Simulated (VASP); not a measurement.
A run of VASP 6.6.1 is set up as follows.

File INCAR:

```
PREC = Accurate ; ENCUT = 500
EDIFF = 1E-6 ; ISMEAR = -1
SIGMA = 0.1 ; LREAL = F
LASPH = T ; NELM = 120
ALGO = Normal ; ISIF = 2
LWAVE = F ; LCHARG = T
LELF = T ; LVHAR = T
NBANDS = 13 ; GGA_COMPAT = F
```

File KPOINTS:

```
regular mesh
0
Gamma
  18 18 18
```

The input POSCAR:

```
Pb
1.0
    0.0000000000      2.4376405229      2.4376405229
    2.4376405229      0.0000000000      2.4376405229
    2.4376405229      2.4376405229      0.0000000000
Pb
1
Direct
    0.0000000000      0.0000000000      0.0000000000
```

Potentials or basis: VASP PAW LDA potentials, release 64 (Pb_d).

The run is started by

```bash
$ cat potpaw_LDA.64/Pb_d/POTCAR > POTCAR
$ mpirun -np 1 vasp_std > vasp.out
```

Problem. Predict the band gap on the k mesh.

Solution. Zero (bands 7 and 8 overlap by 9.36 eV).

Problem. Estimate the pressure.

Solution. 0.2 GPa.

Caveat: spin-orbit coupling is left out, which moves the levels of the heavy elements.

Run time: the LDA single point behind this took 1.7 min of wall time on one MPI rank of Intel Xeon 8481C. The host was shared with other jobs, which can slow a run.
